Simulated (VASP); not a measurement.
# Ge (P6_3/mmc) in VASP: relaxation of cell and atoms with LDA

Aim: the relaxation of cell and atoms of Ge with LDA.

Program: VASP 6.6.1. These are calculated values, not measurements. Logs are shortened: lines on timing, memory, paths and dates and some standing lists are left out, and cuts for length are marked.

### Step 1. The cell of the first run

It takes space group P6_3/mmc (No. 194, hexagonal). The conventional cell has a = 3.990 Å, b = 3.990 Å, c = 6.580 Å, α = 90.00°, β = 90.00°, γ = 120.00°. Ge (site symmetry 3m) has 4 Ge at 2.45 to 2.47 Å within 3.2 Å.

This isn't the form of Ge at room conditions, which is diamond.

### Step 2. Relaxation of cell and atoms, LDA

Contents of INCAR:

```
SYSTEM = Ge
PREC = Accurate
ENCUT = 600
EDIFF = 1E-6
ISMEAR = 0
SIGMA = 0.01
LREAL = .False.
LASPH = .True.
NELM = 100
ALGO = Normal
ISIF = 3
LWAVE = .False.
LCHARG = .False.
IBRION = 2
NSW = 80
EDIFFG = -0.002
```

Contents of KPOINTS:

```
Automatic mesh
0
Gamma
  10 10 6
  0 0 0
```

Contents of POSCAR:

```
Ge
1.0
    3.9900000000      0.0000000000      0.0000000000
   -1.9950000000      3.4554413611      0.0000000000
    0.0000000000      0.0000000000      6.5800000000
Ge
4
Direct
    0.3333333333      0.6666666667      0.0625000000
    0.6666666667      0.3333333333      0.5625000000
    0.6666666667      0.3333333333      0.9375000000
    0.3333333333      0.6666666667      0.4375000000
```

Potentials or basis: VASP PAW LDA potentials, release 64 (Ge_d).

Command:

```bash
$ cat potpaw_LDA.64/Ge_d/POTCAR > POTCAR
$ mpirun -np 1 vasp_std > vasp.out
```

OUTCAR:

```text
SYSTEM = Ge
   PREC = Accurate
   ENCUT = 600
   EDIFF = 1E-6
   ISMEAR = 0
   LREAL = .False.
   LASPH = .True.
   NELM = 100
   ISIF = 3
   IBRION = 2
   NSW = 80
   EDIFFG = -0.002

 ion  position               nearest neighbor table
   1  0.333  0.667  0.062-   3 2.45   3 2.45   3 2.45   4 2.47
   2  0.667  0.333  0.562-   4 2.45   4 2.45   4 2.45   3 2.47
   3  0.667  0.333  0.938-   1 2.45   1 2.45   1 2.45   2 2.47
   4  0.333  0.667  0.438-   2 2.45   2 2.45   2 2.45   1 2.47

  LATTYP: Found a hexagonal cell.
 ALAT       =     3.9900000000
 C/A-ratio  =     1.6491228070

  Lattice vectors:

 A1 = (   3.9900000000,   0.0000000000,   0.0000000000)
 A2 = (  -1.9950000000,   3.4554413611,   0.0000000000)
 A3 = (   0.0000000000,   0.0000000000,   6.5800000000)

Analysis of symmetry for initial positions (statically):
=====================================================================
 Subroutine PRICEL returns:
 Original cell was already a primitive cell.

 Routine SETGRP: Setting up the symmetry group for a
 hexagonal supercell.

 Subroutine GETGRP returns: Found 24 space group operations
 (whereof 12 operations were pure point group operations)
 out of a pool of 24 trial point group operations.

The static configuration has the point symmetry D_3d.
 The point group associated with its full space group is D_6h.

Analysis of symmetry for dynamics (positions and initial velocities):
=====================================================================
 Subroutine PRICEL returns:
 Original cell was already a primitive cell.

 Routine SETGRP: Setting up the symmetry group for a
 hexagonal supercell.

 Subroutine GETGRP returns: Found 24 space group operations
 (whereof 12 operations were pure point group operations)
 out of a pool of 24 trial point group operations.

The dynamic configuration has the point symmetry D_3d.
 The point group associated with its full space group is D_6h.

 Subroutine INISYM returns: Found 24 space group operations
 (whereof 12 operations are pure point group operations),
 and found     1 'primitive' translations

----------------------------------------------------------------------------------------

                                     Primitive cell

  volume of cell :      90.7198

  direct lattice vectors                    reciprocal lattice vectors
     3.990000000  0.000000000  0.000000000     0.250626566  0.144699316  0.000000000
    -1.995000000  3.455441361  0.000000000     0.000000000  0.289398631  0.000000000
     0.000000000  0.000000000  6.580000000     0.000000000  0.000000000  0.151975684

  length of vectors
     3.990000000  3.990000000  6.580000000     0.289398631  0.289398631  0.151975684

  position of ions in fractional coordinates (direct lattice)
     0.333333333  0.666666667  0.062500000
     0.666666667  0.333333333  0.562500000
     0.666666667  0.333333333  0.937500000
     0.333333333  0.666666667  0.437500000

  ion indices of the primitive-cell ions
   primitive index   ion index
                 1           1
                 2           2
                 3           3
                 4           4

----------------------------------------------------------------------------------------

 KPOINTS: Automatic mesh

Automatic generation of k-mesh.
 Grid dimensions read from file:
 generate k-points for:   10   10    6

 Generating k-lattice:

  Cartesian coordinates                     Fractional coordinates (reciprocal lattice)
     0.025062657  0.014469932  0.000000000     0.100000000  0.000000000  0.000000000
     0.000000000  0.028939863  0.000000000     0.000000000  0.100000000  0.000000000
     0.000000000  0.000000000  0.025329281     0.000000000  0.000000000  0.166666667

  Length of vectors
     0.028939863  0.028939863  0.025329281

  Shift w.r.t. Gamma in fractional coordinates (k-lattice)
     0.000000000  0.000000000  0.000000000

 Subroutine IBZKPT returns following result:
 ===========================================

 Found     56 irreducible k-points:

 Following reciprocal coordinates:
            Coordinates               Weight
  0.000000  0.000000  0.000000      1.000000
  0.100000 -0.000000  0.000000      6.000000
  0.200000 -0.000000  0.000000      6.000000
  0.300000  0.000000  0.000000      6.000000
  0.400000 -0.000000  0.000000      6.000000
  0.500000  0.000000  0.000000      3.000000
[... 16 lines left out ...]
  0.300000  0.100000  0.166667     24.000000
  0.400000  0.100000  0.166667     24.000000
 [... further k-points ...]
   k-points           NKPTS =     56   k-points in BZ     NKDIM =     56   number of bands    NBANDS=     33
   number of dos      NEDOS =    301   number of ions     NIONS =      4
   total plane-waves  NPLWV =  55296
   dimension x,y,z NGX =    32 NGY =   32 NGZ =   54
   dimension x,y,z NGXF=    64 NGYF=   64 NGZF=  108
   ions per type =               4
   NGX,Y,Z   is equivalent  to a cutoff of  13.33, 13.33, 13.64 a.u.
   NGXF,Y,Z  is equivalent  to a cutoff of  26.67, 26.67, 27.29 a.u.
 SYSTEM =  Ge
   PREC   = accura    normal or accurate (medium, high low for compatibility)
   ISTART =      0    job   : 0-new  1-cont  2-samecut
   ICHARG =      2    charge: 1-file 2-atom 10-const
   ISPIN  =      1    spin polarized calculation?
   LNONCOLLINEAR =      F non collinear calculations
   LSORBIT =      F    spin-orbit coupling
   LASPH  =      T    aspherical Exc in radial PAW
   ENCUT  =  600.0 eV  44.10 Ry    6.64 a.u.   7.97  7.97 13.14*2*pi/ulx,y,z
   NELM   =    100;   NELMIN=  2; NELMDL= -5     # of ELM steps
   EDIFF  = 0.1E-05   stopping-criterion for ELM
   LREAL  =      F    real-space projection
   EDIFFG = -.2E-02   stopping-criterion for IOM
   NSW    =     80    number of steps for IOM
   IBRION =      2    ionic relax: 0-MD 1-quasi-New 2-CG
   NFREE  =      1    steps in history (QN), initial steepest desc. (CG)
   ISIF   =      3    stress and relaxation
   ISYM   =      2    0-nonsym 1-usesym 2-fastsym
   POTIM  = 0.5000    time-step for ionic-motion
   TEBEG  =    0.0;   TEEND  =   0.0 temperature during run
   PSTRESS=    0.0 pullay stress
   NELECT =      56.0000    total number of electrons
   NUPDOWN=      -1.0000    fix difference up-down
   EMIN   =  10.00;   EMAX   =-10.00  energy-range for DOS
   EFERMI =   0.00;   METHOD = LEGACY
   ISMEAR =     0;   SIGMA  =   0.01  broadening in eV -4-tet -1-fermi 0-gaus
   EFERMI_NEDOS =   21; number of points for ismear=-14 and -15
   IALGO  =     38    algorithm
   IMIX   =      4    mixing-type and parameters
     AMIX     =   0.40;   BMIX     =  1.00
     AMIX_MAG =   1.60;   BMIX_MAG =  1.00
  volume/ion in A,a.u.               =      22.68       153.05
  Fermi-wavevector in a.u.,A,eV,Ry     =   1.393916  2.634120 26.436161  1.943003
  Thomas-Fermi vector in A             =   2.517516
   LORBIT       =      0    0 simple, 1 ext, 2 COOP (PROOUT), +10 PAW based schemes
   GGA     = CA    functional components
   LHFCALC =     F    Hartree Fock is set to
   AEXX    =    0.0000 exact exchange contribution
   IVDW    =     0    specifies the selected vdW correction
   LEPSILON=     F    determine dielectric tensor
   LRPA    =     F    only Hartree local field effects (RPA)
 conjugate gradient relaxation of ions
 non-spin polarized calculation
 Gauss-broadening in eV      SIGMA  =   0.01
  energy-cutoff  :      600.00
  volume of cell :       90.72
 maximum number of plane-waves:      3050
 NGX is ok and might be reduce to    32

--------------------------------------- Ionic step        1  -------------------------------------------

 number of electron      55.9999986 magnetization

 Free energy of the ion-electron system (eV)
  ---------------------------------------------------
  ext. energy  EPLUGINS =         0.00000000
  ---------------------------------------------------
  free energy    TOTEN  =       -20.70841417 eV

  energy without entropy =      -20.70837655  energy(sigma->0) =      -20.70839536

------------------------ aborting loop because EDIFF is reached ----------------------------------------

  FORCE on cell =-STRESS in cart. coord.  units (eV):
  Direction    XX          YY          ZZ          XY          YZ          ZX
  --------------------------------------------------------------------------------------
  -------------------------------------------------------------------------------------
  Total       -0.7009660     -0.7009660     -0.8170897      0.0000000      0.0000000      0.0000000
  in kB      -12.3795596    -12.3795596    -14.4303873      0.0000000      0.0000000      0.0000000
  external PRESSURE =     -13.0631689 kB  Pullay stress =       0.0000000 kB
[... 95 lines left out ...]
  FREE ENERGIE OF THE ION-ELECTRON SYSTEM (eV)
  ---------------------------------------------------
  free  energy   TOTEN  =       -20.7169978017 eV

  energy  without entropy=      -20.7169777895  energy(sigma->0) =      -20.71698780

[... ionic steps 4 to 24 ...]

--------------------------------------- Ionic step       25  -------------------------------------------

 number of electron      56.0000006 magnetization

------------------------ aborting loop because EDIFF is reached ----------------------------------------

  FORCE on cell =-STRESS in cart. coord.  units (eV):
  Direction    XX          YY          ZZ          XY          YZ          ZX
  --------------------------------------------------------------------------------------
  -------------------------------------------------------------------------------------
  Total       -0.0077300     -0.0077300     -0.0290969      0.0000000      0.0000000     -0.0000000
  in kB       -0.1394192     -0.1394192     -0.5247954      0.0000000      0.0000000     -0.0000000
  external PRESSURE =      -0.2678779 kB  Pullay stress =       0.0000000 kB
[... 61 lines left out ...]
  energy  without entropy=      -20.7170493541  energy(sigma->0) =      -20.71705876

--------------------------------------- Ionic step       27  -------------------------------------------

 number of electron      56.0000006 magnetization

 Free energy of the ion-electron system (eV)
  ---------------------------------------------------
  ext. energy  EPLUGINS =         0.00000000
  ---------------------------------------------------
  free energy    TOTEN  =       -20.71706820 eV

  energy without entropy =      -20.71704938  energy(sigma->0) =      -20.71705879

 E-fermi :   4.9318     XC(G=0): -10.3752

 val. band max:        4.9318424754   @ k =   0.0000   0.0000   0.1667
 cond. band min:       5.0479724584   @ k =   0.0000   0.0000   0.0000
 fundamental gap:      0.1161299831
 Fermi energy:         4.9318435050

 k-point     1 :       0.0000    0.0000    0.0000
  band No.  band energies     occupation
      1     -20.0966      2.00000
      2     -20.0966      2.00000
      3     -20.0565      2.00000
      4     -20.0555      2.00000
      5     -20.0555      2.00000
      6     -20.0423      2.00000
[... 853 lines left out ...]
     32       8.5726      0.00000
     33       9.4943      0.00000

 [... further k-points ...]

------------------------ aborting loop because EDIFF is reached ----------------------------------------

  FORCE on cell =-STRESS in cart. coord.  units (eV):
  Direction    XX          YY          ZZ          XY          YZ          ZX
  --------------------------------------------------------------------------------------
  -------------------------------------------------------------------------------------
  Total       -0.0074981     -0.0074981      0.0067610      0.0000000     -0.0000000      0.0000000
  in kB       -0.1352362     -0.1352362      0.1219435      0.0000000     -0.0000000      0.0000000
  external PRESSURE =      -0.0495097 kB  Pullay stress =       0.0000000 kB
[... 19 lines left out ...]
  FREE ENERGIE OF THE ION-ELECTRON SYSTEM (eV)
  ---------------------------------------------------
  free  energy   TOTEN  =       -20.7170682009 eV

  energy  without entropy=      -20.7170493830  energy(sigma->0) =      -20.71705879

 reached required accuracy - stopping structural energy minimisation
```

Wall time 12 min (1 thread of AMD EPYC 9R45 (Zen 5), shared host); peak memory 0.25 GiB.

What came out:

- Free energy: -20.7171 eV
- Relaxed volume: 22.21 Å³/atom
- Relaxed cell: a = 3.962 Å, b = 3.962 Å, c = 6.535 Å, α = 90.00°, β = 90.00°, γ = 120.00°
- Space group after relaxing (to 0.1 Å): P6_3/mmc (No. 194)
- Energy gained by relaxing: 2.2 meV/atom
- Ionic steps: 27
- Pressure after relaxing: 0.0 GPa
- Band gap on the k mesh: zero (bands 28 and 29 overlap by 0.12 eV)

Step by step:
```csv
step,energy change (eV),largest force (eV/Å),pressure (GPa),volume (Å³)
1,0.0000,0.0442,-1.31,90.72
2,-0.0079,0.0106,0.31,88.31
3,-0.0086,0.0019,0.04,88.76
4,-0.0086,0.0037,-0.03,88.83
5,-0.0086,0.0108,-0.05,88.81
6,-0.0086,0.0102,0.03,88.81
7,-0.0086,0.0121,0.03,88.81
8,-0.0086,0.0095,-0.08,88.86
9,-0.0086,0.0037,0.02,88.83
10,-0.0086,0.0002,-0.04,88.83
11,-0.0086,0.0034,0.00,88.83
12,-0.0087,0.0021,-0.05,88.84
13,-0.0087,0.0008,0.10,88.84
14,-0.0087,0.0021,-0.08,88.84
15,-0.0087,0.0000,-0.03,88.84
16,-0.0087,0.0000,-0.01,88.84
17,-0.0087,0.0024,-0.03,88.84
18,-0.0087,0.0013,0.09,88.83
19,-0.0087,0.0003,-0.04,88.84
20,-0.0087,0.0019,-0.04,88.83
21,-0.0087,0.0013,0.00,88.83
22,-0.0087,0.0014,0.01,88.83
23,-0.0087,0.0013,0.01,88.83
24,-0.0087,0.0007,-0.07,88.83
25,-0.0087,0.0005,-0.03,88.83
26,-0.0087,0.0019,0.03,88.83
27,-0.0087,0.0001,0.00,88.83
```

Final structure:
```
Ge
1.0
     3.96184    0.00000    0.00000
    -1.98092    3.43105    0.00000
     0.00000    0.00000    6.53494
Ge
4
Cartesian
  0.0000 2.2874 0.4107
  1.9809 1.1437 3.6782
  1.9809 1.1437 6.1242
  0.0000 2.2874 2.8567
```

Caveat: semilocal functionals underestimate gaps, and a narrow one can read as zero.

The gap in the log of VASP goes by the Fermi energy; the results here count the filled bands.